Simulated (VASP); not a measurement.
# Cs (Im-3m) in VASP: further runs

The runs below take Cs through single point, with BLYP, B3LYP.

Program: VASP 6.6.1. These are calculated values, not measurements. Logs are shortened: lines on timing, memory, paths and dates and some standing lists are left out, and cuts for length are marked.

## 1. The cell of the first run

Symmetry: Im-3m, No. 229, cubic system. The conventional cell has a = 6.287 Å, b = 6.287 Å, c = 6.287 Å, α = 90.00°, β = 90.00°, γ = 90.00°.

## 2. Single point, BLYP

INCAR reads:

```
AGGAC = 1.0
AGGAX = 1.0
ALDAC = 0.0
ALDAX = 1.0
ALGO = Normal
EDIFF = 1E-6
ENCUT = 500
GGA = B5
GGA_COMPAT = False
ISIF = 2
ISMEAR = -1
LASPH = True
LCHARG = False
LREAL = False
LWAVE = False
NBANDS = 10
NELM = 120
PREC = Accurate
SIGMA = 0.1
```

KPOINTS reads:

```
k-points
0
Gamma
  4 4 4
```

POSCAR reads:

```
Cs
1.0
   -3.1437377162      3.1437377162      3.1437377162
    3.1437377162     -3.1437377162      3.1437377162
    3.1437377162      3.1437377162     -3.1437377162
Cs
1
Direct
    0.0000000000      0.0000000000      0.0000000000
```

Potentials or basis: VASP PAW PBE potentials, release 64 (Cs_sv).

Started as:

```console
> cat potpaw_PBE.64/Cs_sv/POTCAR > POTCAR
> mpirun -np 1 vasp_std > vasp.out
```

OUTCAR:

```text
EDIFF = 1E-6
   ENCUT = 500
   GGA = B5
   ISIF = 2
   ISMEAR = -1
   LASPH = True
   LREAL = False
   NELM = 120
   PREC = Accurate

 ion  position               nearest neighbor table
   1  0.000  0.000  0.000-

  LATTYP: Found a body centered cubic cell.
 ALAT       =     6.2874754324

  Lattice vectors:

 A1 = (  -3.1437377162,   3.1437377162,   3.1437377162)
 A2 = (   3.1437377162,  -3.1437377162,   3.1437377162)
 A3 = (   3.1437377162,   3.1437377162,  -3.1437377162)

Analysis of symmetry for initial positions (statically):
=====================================================================
 Subroutine PRICEL returns:
 Original cell was already a primitive cell.

 Routine SETGRP: Setting up the symmetry group for a
 body centered cubic supercell.

 Subroutine GETGRP returns: Found 48 space group operations
 (whereof 48 operations were pure point group operations)
 out of a pool of 48 trial point group operations.

The static configuration has the point symmetry O_h .

Analysis of symmetry for dynamics (positions and initial velocities):
=====================================================================
 Subroutine PRICEL returns:
 Original cell was already a primitive cell.

 Routine SETGRP: Setting up the symmetry group for a
 body centered cubic supercell.

 Subroutine GETGRP returns: Found 48 space group operations
 (whereof 48 operations were pure point group operations)
 out of a pool of 48 trial point group operations.

The dynamic configuration has the point symmetry O_h .

 Subroutine INISYM returns: Found 48 space group operations
 (whereof 48 operations are pure point group operations),
 and found     1 'primitive' translations

----------------------------------------------------------------------------------------

                                     Primitive cell

  volume of cell :     124.2793

  direct lattice vectors                    reciprocal lattice vectors
    -3.143737716  3.143737716  3.143737716     0.000000000  0.159046347  0.159046347
     3.143737716 -3.143737716  3.143737716     0.159046347  0.000000000  0.159046347
     3.143737716  3.143737716 -3.143737716     0.159046347  0.159046347  0.000000000

  length of vectors
     5.445113450  5.445113450  5.445113450     0.224925501  0.224925501  0.224925501

  position of ions in fractional coordinates (direct lattice)
     0.000000000  0.000000000  0.000000000

  ion indices of the primitive-cell ions
   primitive index   ion index
                 1           1

----------------------------------------------------------------------------------------

 KPOINTS: k-points

Automatic generation of k-mesh.
 Grid dimensions read from file:
 generate k-points for:    4    4    4

 Generating k-lattice:

  Cartesian coordinates                     Fractional coordinates (reciprocal lattice)
     0.000000000  0.039761587  0.039761587     0.250000000  0.000000000  0.000000000
     0.039761587  0.000000000  0.039761587     0.000000000  0.250000000  0.000000000
     0.039761587  0.039761587  0.000000000     0.000000000  0.000000000  0.250000000

  Length of vectors
     0.056231375  0.056231375  0.056231375

  Shift w.r.t. Gamma in fractional coordinates (k-lattice)
     0.000000000  0.000000000  0.000000000

 Subroutine IBZKPT returns following result:
 ===========================================

 Found      8 irreducible k-points:

 Following reciprocal coordinates:
            Coordinates               Weight
  0.000000  0.000000  0.000000      1.000000
  0.250000  0.000000  0.000000     12.000000
  0.500000  0.000000  0.000000      6.000000
  0.250000  0.250000  0.000000     24.000000
  0.250000  0.250000  0.250000      2.000000
 -0.250000  0.250000  0.250000      6.000000
  0.500000  0.500000  0.250000     12.000000
  0.500000  0.500000  0.500000      1.000000
   k-points           NKPTS =      8   k-points in BZ     NKDIM =      8   number of bands    NBANDS=     10
   number of dos      NEDOS =    301   number of ions     NIONS =      1
   total plane-waves  NPLWV =  64000
   dimension x,y,z NGX =    40 NGY =   40 NGZ =   40
   dimension x,y,z NGXF=    80 NGYF=   80 NGZF=   80
   ions per type =               1
   NGX,Y,Z   is equivalent  to a cutoff of  12.21, 12.21, 12.21 a.u.
   NGXF,Y,Z  is equivalent  to a cutoff of  24.42, 24.42, 24.42 a.u.
 SYSTEM =  unknown system
   PREC   = accura    normal or accurate (medium, high low for compatibility)
   ISTART =      0    job   : 0-new  1-cont  2-samecut
   ICHARG =      2    charge: 1-file 2-atom 10-const
   ISPIN  =      1    spin polarized calculation?
   LNONCOLLINEAR =      F non collinear calculations
   LSORBIT =      F    spin-orbit coupling
   LASPH  =      T    aspherical Exc in radial PAW
   ENCUT  =  500.0 eV  36.75 Ry    6.06 a.u.   9.93  9.93  9.93*2*pi/ulx,y,z
   NELM   =    120;   NELMIN=  2; NELMDL= -5     # of ELM steps
   EDIFF  = 0.1E-05   stopping-criterion for ELM
   LREAL  =      F    real-space projection
[... 7 lines left out ...]
   TEBEG  =    0.0;   TEEND  =   0.0 temperature during run
   PSTRESS=    0.0 pullay stress
   NELECT =       9.0000    total number of electrons
   NUPDOWN=      -1.0000    fix difference up-down
   EMIN   =  10.00;   EMAX   =-10.00  energy-range for DOS
   EFERMI =   0.00;   METHOD = LEGACY
   ISMEAR =    -1;   SIGMA  =   0.10  broadening in eV -4-tet -1-fermi 0-gaus
   EFERMI_NEDOS =   21; number of points for ismear=-14 and -15
   IALGO  =     38    algorithm
   IMIX   =      4    mixing-type and parameters
     AMIX     =   0.40;   BMIX     =  1.00
     AMIX_MAG =   1.60;   BMIX_MAG =  1.00
  volume/ion in A,a.u.               =     124.28       838.68
  Fermi-wavevector in a.u.,A,eV,Ry     =   0.682374  1.289501  6.335346  0.465635
  Thomas-Fermi vector in A             =   1.761429
   LORBIT       =      0    0 simple, 1 ext, 2 COOP (PROOUT), +10 PAW based schemes
   GGA     = B5    functional components
   LHFCALC =     F    Hartree Fock is set to
   AEXX    =    0.0000 exact exchange contribution
   IVDW    =     0    specifies the selected vdW correction
   LEPSILON=     F    determine dielectric tensor
   LRPA    =     F    only Hartree local field effects (RPA)
 non-spin polarized calculation
  energy-cutoff  :      500.00
  volume of cell :      124.28
 maximum number of plane-waves:      3252
   NGX = 19   NGY = 19   NGZ = 19

 number of electron       8.9999998 magnetization

 Free energy of the ion-electron system (eV)
  ---------------------------------------------------
  ext. energy  EPLUGINS =         0.00000000
  ---------------------------------------------------
  free energy    TOTEN  =        -0.51967931 eV

  energy without entropy =       -0.45319003  energy(sigma->0) =       -0.48643467

 E-fermi :   0.6975     XC(G=0):  -4.8004

 val. band max:        0.2809442551   @ k =  -0.2500   0.2500   0.2500
 cond. band min:       0.7204188017   @ k =   0.5000   0.0000   0.0000
 fundamental gap:      0.4394745466
 Fermi energy:         0.6975461111

 k-point     1 :       0.0000    0.0000    0.0000
  band No.  band energies     occupation
      1     -23.2918      2.00000
      2     -10.0881      2.00000
      3     -10.0881      2.00000
      4     -10.0881      2.00000
      5      -0.8881      2.00000
      6       2.9337      0.00000
      7       2.9337      0.00000
      8       2.9337      0.00000
      9       3.7599      0.00000
     10       3.7599      0.00000

 k-point     2 :       0.2500    0.0000    0.0000
  band No.  band energies     occupation
      1     -23.2895      2.00000
      2     -10.1419      2.00000
      3     -10.1063      2.00000
      4     -10.0880      2.00000
      5      -0.2795      1.99989
      6       2.3514      0.00000
      7       2.5179      0.00000
      8       3.5527      0.00000
      9       3.6007      0.00000
     10       3.7864      0.00000

 k-point     3 :       0.5000    0.0000    0.0000
  band No.  band energies     occupation
      1     -23.2871      2.00000
      2     -10.1940      2.00000
      3     -10.1243      2.00000
      4     -10.0879      2.00000
      5       0.7204      0.88613
      6       1.6349      0.00017
      7       2.2195      0.00000
      8       3.5296      0.00000
      9       4.0943      0.00000
     10       4.9232      0.00000

 k-point     4 :       0.2500    0.2500    0.0000
  band No.  band energies     occupation
      1     -23.2871      2.00000
      2     -10.1748      2.00000
      3     -10.1329      2.00000
      4     -10.0991      2.00000
      5       0.7244      0.86667
      6       1.8248      0.00003
      7       2.0690      0.00000
      8       3.6352      0.00000
      9       3.7289      0.00000
     10       4.3291      0.00000

 k-point     5 :       0.2500    0.2500    0.2500
  band No.  band energies     occupation
      1     -23.2869      2.00000
      2     -10.1401      2.00000
      3     -10.1401      2.00000
      4     -10.1401      2.00000
      5       1.6995      0.00009
      6       1.6995      0.00009
      7       1.6995      0.00009
      8       2.6372      0.00000
      9       4.1533      0.00000
     10       4.1533      0.00000

 k-point     6 :      -0.2500    0.2500    0.2500
  band No.  band energies     occupation
      1     -23.2874      2.00000
      2     -10.1432      2.00000
      3     -10.1257      2.00000
      4     -10.1257      2.00000
      5       0.2809      1.96945
      6       2.2215      0.00000
      7       2.7732      0.00000
      8       2.7732      0.00000
      9       3.6106      0.00000
     10       3.7421      0.00000

 k-point     7 :       0.5000    0.5000    0.2500
  band No.  band energies     occupation
      1     -23.2852      2.00000
      2     -10.1796      2.00000
      3     -10.1448      2.00000
      4     -10.1270      2.00000
      5       1.3050      0.00459
      6       1.5081      0.00060
      7       2.5335      0.00000
      8       2.7278      0.00000
      9       3.8728      0.00000
     10       4.7402      0.00000

 k-point     8 :       0.5000    0.5000    0.5000
  band No.  band energies     occupation
      1     -23.2834      2.00000
      2     -10.1652      2.00000
      3     -10.1652      2.00000
      4     -10.1652      2.00000
      5       1.4086      0.00163
      6       1.4086      0.00163
      7       3.5651      0.00000
      8       3.5651      0.00000
      9       3.5651      0.00000
     10       4.4484      0.00000

------------------------ aborting loop because EDIFF is reached ----------------------------------------

  FORCE on cell =-STRESS in cart. coord.  units (eV):
  Direction    XX          YY          ZZ          XY          YZ          ZX
  --------------------------------------------------------------------------------------
  -------------------------------------------------------------------------------------
  Total        0.0172858      0.0172858      0.0172858      0.0000000      0.0000000      0.0000000
  in kB        0.2228442      0.2228442      0.2228442      0.0000000      0.0000000      0.0000000
  external PRESSURE =       0.2228442 kB  Pullay stress =       0.0000000 kB

 VOLUME and BASIS-vectors are now :
 -----------------------------------------------------------------------------
  energy-cutoff  :      500.00
  volume of cell :      124.28
      direct lattice vectors                 reciprocal lattice vectors
    -3.143737716  3.143737716  3.143737716     0.000000000  0.159046347  0.159046347
     3.143737716 -3.143737716  3.143737716     0.159046347  0.000000000  0.159046347
     3.143737716  3.143737716 -3.143737716     0.159046347  0.159046347  0.000000000

 POSITION                                       TOTAL-FORCE (eV/Angst)
 -----------------------------------------------------------------------------------
      0.00000      0.00000      0.00000         0.000000      0.000000      0.000000
 -----------------------------------------------------------------------------------
    total drift:                                0.000000      0.000000     -0.000000

  FREE ENERGIE OF THE ION-ELECTRON SYSTEM (eV)
  ---------------------------------------------------
  free  energy   TOTEN  =        -0.5196793124 eV

  energy  without entropy=       -0.4531900294  energy(sigma->0) =       -0.48643467
```

Wall time 40 s (1 thread of Intel Xeon 8481C, shared host); peak memory 0.22 GiB.

Results:

```yaml
Free_energy: -0.5197 eV
Pressure: 0.0 GPa
Band_gap_on_the_k_mesh: zero (an odd number of electrons rules out a gap without spin polarisation)
```

Levels at points of the mesh, in eV from the Fermi level:
```tsv
k point	band 1	band 2	band 3	band 4	band 5	band 6	band 7	band 8	band 9
(0.00, 0.00, 0.00)	-23.99	-10.79	-10.79	-10.79	-1.59	2.24	2.24	2.24	3.06
(0.50, 0.00, 0.00)	-23.98	-10.89	-10.82	-10.79	0.02	0.94	1.52	2.83	3.40
(0.50, 0.50, 0.50)	-23.98	-10.86	-10.86	-10.86	0.71	0.71	2.87	2.87	2.87
```

Caveat: the PAW data sets were made with another functional, which shifts forces and pressure a little; spin-orbit coupling is left out, which moves the levels of the heavy elements.

## 3. Single point, B3LYP

POSCAR is that of step 2.

INCAR.step1 reads:

```
SYSTEM = Cs
  PREC = Accurate
  ENCUT = 400
  EDIFF = 1E-5
  ISMEAR = -1
  SIGMA = 0.1
  LREAL = .FALSE.
  LASPH = .TRUE.
  NELM = 120
  ALGO = Normal
  ISIF = 2
  LWAVE = .TRUE.
  LCHARG = .FALSE.
  NBANDS = 10
  GGA = PE
  GGA_COMPAT = .FALSE.
```

INCAR.step2 reads:

```
SYSTEM = Cs
  PREC = Accurate
  ENCUT = 400
  EDIFF = 1E-6
  ISMEAR = -1
  SIGMA = 0.1
  LREAL = .FALSE.
  LASPH = .TRUE.
  NELM = 120
  ALGO = Normal
  ISIF = 2
  LWAVE = .FALSE.
  LCHARG = .FALSE.
  GGA = B3
  LHFCALC = .TRUE.
  AEXX = 0.2
  AGGAX = 0.72
  AGGAC = 0.81
  ALDAC = 0.19
  PRECFOCK = Normal
  NBANDS = 10
  ISTART = 1
  GGA_COMPAT = .FALSE.
```

KPOINTS reads:

```
Automatic mesh
0
G
  4 4 4
  0 0 0
```

Potentials or basis: VASP PAW PBE potentials, release 64 (Cs_sv).

Started as:

```console
> cat potpaw_PBE.64/Cs_sv/POTCAR > POTCAR
> cp INCAR.step1 INCAR
> mpirun -np 1 vasp_std > vasp.out
> cp INCAR.step2 INCAR
> mpirun -np 1 vasp_std > vasp.out
```

OUTCAR:

```text
SYSTEM = Cs
   PREC = Accurate
   ENCUT = 400
   EDIFF = 1E-6
   ISMEAR = -1
   LREAL = .FALSE.
   LASPH = .TRUE.
   NELM = 120
   ISIF = 2
   GGA = B3
   LHFCALC = .TRUE.
   AEXX = 0.2
   PRECFOCK = Normal
   ISTART = 1

 ion  position               nearest neighbor table
   1  0.000  0.000  0.000-

  LATTYP: Found a body centered cubic cell.
 ALAT       =     6.2874754324

  Lattice vectors:
[... 272 lines left out ...]
      6       1.6589      0.00004
      7       3.8233      0.00000
      8       3.8233      0.00000
      9       3.8233      0.00000
     10       4.8892      0.00000

------------------------ aborting loop because EDIFF is reached ----------------------------------------

  FORCE on cell =-STRESS in cart. coord.  units (eV):
  Direction    XX          YY          ZZ          XY          YZ          ZX
  --------------------------------------------------------------------------------------
  -------------------------------------------------------------------------------------
  Total        0.0433049      0.0433049      0.0433049      0.0000000      0.0000000      0.0000000
  in kB        0.5582755      0.5582755      0.5582755      0.0000000      0.0000000      0.0000000
  external PRESSURE =       0.5582755 kB  Pullay stress =       0.0000000 kB

 VOLUME and BASIS-vectors are now :
 -----------------------------------------------------------------------------
  energy-cutoff  :      400.00
  volume of cell :      124.28
      direct lattice vectors                 reciprocal lattice vectors
    -3.143737716  3.143737716  3.143737716     0.000000000  0.159046347  0.159046347
     3.143737716 -3.143737716  3.143737716     0.159046347  0.000000000  0.159046347
     3.143737716  3.143737716 -3.143737716     0.159046347  0.159046347  0.000000000

 POSITION                                       TOTAL-FORCE (eV/Angst)
 -----------------------------------------------------------------------------------
      0.00000      0.00000      0.00000        -0.000000      0.000000     -0.000000
 -----------------------------------------------------------------------------------
    total drift:                                0.000000      0.000000     -0.000000

  FREE ENERGIE OF THE ION-ELECTRON SYSTEM (eV)
  ---------------------------------------------------
  free  energy   TOTEN  =        -0.7071138099 eV

  energy  without entropy=       -0.6496884492  energy(sigma->0) =       -0.67840113
```

OUTCAR.step1:

```text
SYSTEM = Cs
   PREC = Accurate
   ENCUT = 400
   EDIFF = 1E-5
   ISMEAR = -1
   LREAL = .FALSE.
[... 302 lines left out ...]
 -----------------------------------------------------------------------------------
      0.00000      0.00000      0.00000        -0.000000     -0.000000      0.000000
 -----------------------------------------------------------------------------------
    total drift:                               -0.000000      0.000000      0.000000

  FREE ENERGIE OF THE ION-ELECTRON SYSTEM (eV)
  ---------------------------------------------------
  free  energy   TOTEN  =        -0.8456451385 eV

  energy  without entropy=       -0.7798937179  energy(sigma->0) =       -0.81276943
```

Run time: 5 min. Hardware: 1 thread of Intel Xeon 8481C, shared host; peak memory 0.2 GiB.

What came out:

```yaml
Free_energy: -0.7071 eV
Pressure: 0.1 GPa
Band_gap_on_the_k_mesh: zero (an odd number of electrons rules out a gap without spin polarisation)
```

Levels at points of the mesh, in eV from the Fermi level:
```
           k point  band 2  band 3  band 4  band 5  band 6  band 7
(0.00, 0.00, 0.00)  -12.04  -12.04  -12.04   -2.17    2.82    2.82
(0.50, 0.00, 0.00)  -12.15  -12.08  -12.04    0.24    1.11    2.03
(0.50, 0.50, 0.50)  -12.12  -12.12  -12.12    1.09    1.09    3.26
```

Caveat: the PAW data sets were made with another functional, which shifts forces and pressure a little; spin-orbit coupling is left out, which moves the levels of the heavy elements.

The gap in the log of VASP goes by the Fermi energy; the results here count the filled bands.